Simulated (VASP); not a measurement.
Set up this calculation in VASP 6.6.1, as the native input.

```
Task                   : single point
Functional             : PBE
Potentials or basis    : VASP PAW PBE potentials, release 64 (Ti_sv, Te)
Cutoff                 : 520 eV
k mesh                 : 5 × 5 × 5
Occupations            : gaussian, width 0.05 eV
Spin                   : collinear spin
Starting moments       : [2.0, -2.0, 0.0, 0.0] μB
Hubbard terms          : Ti d U = 4.0 eV, J = 0.5 eV
Dipole correction      : no
LDAUTYPE               : 1
Hund's J               : 0.5
Further INCAR settings : ALGO = Normal; EDIFF = 1e-07; NBANDS = 30
```

The structure of TiTe lies in POSCAR:

```
TiTe
1.0
    0.0000000000      3.3105989600      3.3105989600
    3.3105989600      0.0000000000      3.3105989600
    6.6211979200      6.6211979200      0.0000000000
Ti Te
2 2
Direct
    0.0000000000      0.0000000000      0.0000000000
    0.0000000000      0.0000000000      0.5000000000
    0.2500000000      0.2500000000      0.1250000000
    0.2500000000      0.2500000000      0.6250000000
```

These files were run (other wordings do the same):

INCAR

```
SYSTEM = TiTe
PREC = Accurate
ENCUT = 520
EDIFF = 1E-7
ISMEAR = 0
SIGMA = 0.05
LREAL = .FALSE.
LASPH = .TRUE.
NELM = 150
ALGO = Normal
ISIF = 2
LWAVE = .FALSE.
LCHARG = .FALSE.
ISPIN = 2
MAGMOM = 2 -2 0 0
LORBIT = 11
LMAXMIX = 4
LDAU = .TRUE.
LDAUTYPE = 1
LDAUL = 2 -1
LDAUU = 4 0
LDAUJ = 0.5 0
LDAUPRINT = 1
GGA = PE
NBANDS = 30
```

KPOINTS

```
Automatic mesh
0
G
  5 5 5
  0 0 0
```

Potentials or basis: VASP PAW PBE potentials, release 64 (Ti_sv, Te).

Launch:

```sh
$ cat potpaw_PBE.64/Ti_sv/POTCAR potpaw_PBE.64/Te/POTCAR > POTCAR
$ mpirun -np 1 vasp_std > vasp.out
```

Results of the run:

| Property | Result |
| --- | --- |
| Pressure | 1.1 GPa |
| Band gap on the k mesh | 1.60 eV |
| Net moment | 0.00 μB per cell |
| Site moments | Ti +1.67, -1.67; Te -0.02, +0.02 μB |
| Valence electrons inside the program's atomic spheres | Ti 10.13; Te 3.51 |

Caveat: spin-orbit coupling is left out, which moves the levels of the heavy elements; an odd mesh through Γ misses points on the zone boundary, where band edges can lie; the U is typed as a test and isn't derived for this compound.

It took 7.5 min on 1 thread of AMD EPYC 7R13 (shared host), peak memory 0.38 GiB.
